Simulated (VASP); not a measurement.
Input of a VASP 6.6.1 run:

File INCAR:

```
PREC     = Accurate       # precision mode
ENCUT    = 520            # plane-wave cutoff, eV
EDIFF    = 1E-6           # SCF threshold, eV
ISMEAR   = -1             # smearing method
SIGMA    = 0.05           # smearing width, eV
LREAL    = F              # projectors in reciprocal space
LASPH    = T              # aspherical terms in the spheres
NELM     = 60             # most SCF steps
ALGO     = Normal         # electronic algorithm
ISIF     = 2              # what is computed and relaxed
LWAVE    = F              # write WAVECAR
LCHARG   = F              # write CHGCAR
GGA      = PE             # functional
IVDW     = 12             # dispersion correction
NBANDS   = 12             # bands
```

File KPOINTS:

```
Automatic mesh
0
Gamma
  10 10 10
```

File POSCAR:

```
Cd
1.0
   -1.7843220000      1.7843220000      1.7843220000
    1.7843220000     -1.7843220000      1.7843220000
    1.7843220000      1.7843220000     -1.7843220000
Cd
1
Direct
    0.0000000000      0.0000000000      0.0000000000
```

Potentials or basis: VASP PAW PBE potentials, release 64 (Cd).

The run is started by

```bash
$ cat potpaw_PBE.64/Cd/POTCAR > POTCAR
$ mpirun -np 1 vasp_std > vasp.out
```

Question: What does it give for the pressure?

Answer: -1.6 GPa.

Question: What does it give for the band gap on the k mesh?

Answer: Zero (bands 6 and 7 overlap by 4.38 eV).

Caveat: three body term missing.

Timing: the PBE+D3(BJ) single point behind this took 5 s of wall time on one MPI rank of Intel Xeon Platinum 8488C (Sapphire Rapids). The host was shared with other jobs, which can slow a run.
